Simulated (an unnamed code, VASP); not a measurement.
**Be3OsC2 in VASP and in the unnamed code**

Contents of INCAR:

```
PREC = Accurate
ENCUT = 600
EDIFF = 1E-6
ISMEAR = 0
SIGMA = 0.1
LREAL = False
LASPH = True
NELM = 100
ALGO = Normal
ISIF = 3
LWAVE = False
LCHARG = False
GGA = PE
IBRION = 2
NSW = 90
EDIFFG = -0.04
```

The input KPOINTS:

```
regular mesh
0
Gamma
  4 4 6
```

File POSCAR:

```
Be3OsC2
1.0
    2.2634108200     -3.7852666600      0.0000000000
    2.2634108200      3.7852666600      0.0000000000
    0.0000000000      0.0000000000      3.5391391300
Be Os C
3 1 2
Direct
    0.1610669000      0.8389331000      0.0000000000
    0.8389331000      0.1610669000      0.0000000000
    0.0000000000      0.0000000000      0.5000000000
    0.5000000000      0.5000000000      0.0000000000
    0.0000000000      0.5000000000      0.5000000000
    0.5000000000      0.0000000000      0.5000000000
```

Input for the unnamed code:

```yaml
crystal:
  lattice:
    - [2.26341082, -3.78526666, 0.0]
    - [2.26341082, 3.78526666, 0.0]
    - [0.0, 0.0, 3.53913913]
  atoms:
    - { symbol: Be, position: [0.1610669, 0.8389331, 0.0] }
    - { symbol: Be, position: [0.8389331, 0.1610669, 0.0] }
    - { symbol: Be, position: [0.0, 0.0, 0.5] }
    - { symbol: Os, position: [0.5, 0.5, 0.0] }
    - { symbol: C, position: [0.0, 0.5, 0.5] }
    - { symbol: C, position: [0.5, 0.0, 0.5] }
basis:
  ecutwfc: 420
kpoints:
  mp_grid: { grid: [4, 4, 6] }
hamiltonian:
  xc: pbe
scf:
  occupations: { method: gaussian, width: 0.1 }
  lower_state_search: "off"
output:
  forces: true
  stress: true
  eigenvalues: true
relax:
  adjacent_minimum: "off"
  f_tol: 0.04
  max_steps: 70
  cell: { stress_tol: 0.4 }
```

Change from the starting cell: species swapped into the CeAl2Cu3 type (Cmmm, No. 65).

Alike in both runs: task relaxation of cell and atoms; functional PBE; k mesh 4 × 4 × 6; occupations gaussian, width 0.1 eV; no spin polarisation.

|  | VASP | unnamed code |
| --- | --- | --- |
| version | VASP 6.6.1 | unnamed code |
| potentials or method | VASP PAW PBE potentials, release 64 (Be, Os, C), cutoff 600 eV | scalar-relativistic, plane waves, PAW |
| valence electrons in the cell | 22 | 30 |

VASP gave:

* gap on the k mesh at the Fermi level, each at its own relaxed structure (eV): none
* relaxed volume (Å³/atom): 8.12
* relaxed cell length with the largest relative difference (Å): 2.973

What did the unnamed code give for the same quantities?

gap on the k mesh at the Fermi level, each at its own relaxed structure (eV): none; relaxed volume (Å³/atom): 8.11; relaxed cell length with the largest relative difference (Å): 2.966.

A gap of «none» marks a metal or a gap that the smearing closes. VASP's potentials hold 22 valence electrons a cell and the unnamed code's 30, so a difference there can come from the potentials and not from the codes.

The k mesh is coarse, so the values compare programs but aren't converged. Spin-orbit coupling is off throughout. Noted on VASP's run: the volume moved by over 15 %.

Wall times: PBE cell relaxation in the unnamed code, 36 s on one thread of Arm Neoverse N1. The hosts were shared, so the times are rough. The unnamed code was a development build.
